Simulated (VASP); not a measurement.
BiAu (rocksalt type): electric field gradients with PBE

BiAu (rocksalt type):

```
Au Bi
1.0
     0.00000    3.03075    3.03075
     3.03075    0.00000    3.03075
     3.03075    3.03075    0.00000
Au Bi
1 1
Direct
  0.00000 0.00000 0.00000
  0.50000 0.50000 0.50000
```

```
Program                : VASP 6.6.1
Task                   : electric field gradients
Functional             : PBE
Potentials or basis    : VASP PAW PBE potentials, release 64 (Au, Bi_d)
Cutoff                 : 400 eV
k mesh                 : 12 × 12 × 12
Occupations            : fermi-dirac, width 0.03 eV
Spin                   : no spin polarisation
Dipole correction      : no
Further INCAR settings : ALGO = Normal; EDIFF = 1e-08; NBANDS = 20
```

```
Pressure                                : -3.7 GPa
Band gap on the k mesh                  : zero (bands 13 and 14 overlap by 4.80 eV)
Largest electric field gradient by atom : under 0.05 V/Å² on every atom
```

Levels at points of the mesh, in eV from the Fermi level:
```csv
k point,band 9,band 10,band 11,band 12,band 13,band 14,band 15,band 16,band 17,band 18
"(0.00, 0.00, 0.00)",-4.03,-4.03,-4.03,0.36,0.95,0.95,0.95,7.62,8.45,8.45
"(0.50, 0.00, 0.00)",-4.77,-3.76,-3.76,-3.38,2.62,2.62,3.18,5.00,5.00,5.67
"(0.50, 0.50, 0.00)",-3.68,-3.62,-3.62,-3.11,-1.38,-1.19,-1.19,5.87,10.73,10.73
```

Wall time 33 s on 1 thread of Intel(R) Xeon(R) Processor (Emerald Rapids), on a shared host, peak memory 0.2 GiB.

Caveat: the cell stands under tension; spin-orbit coupling is left out, which moves the levels of the heavy elements.
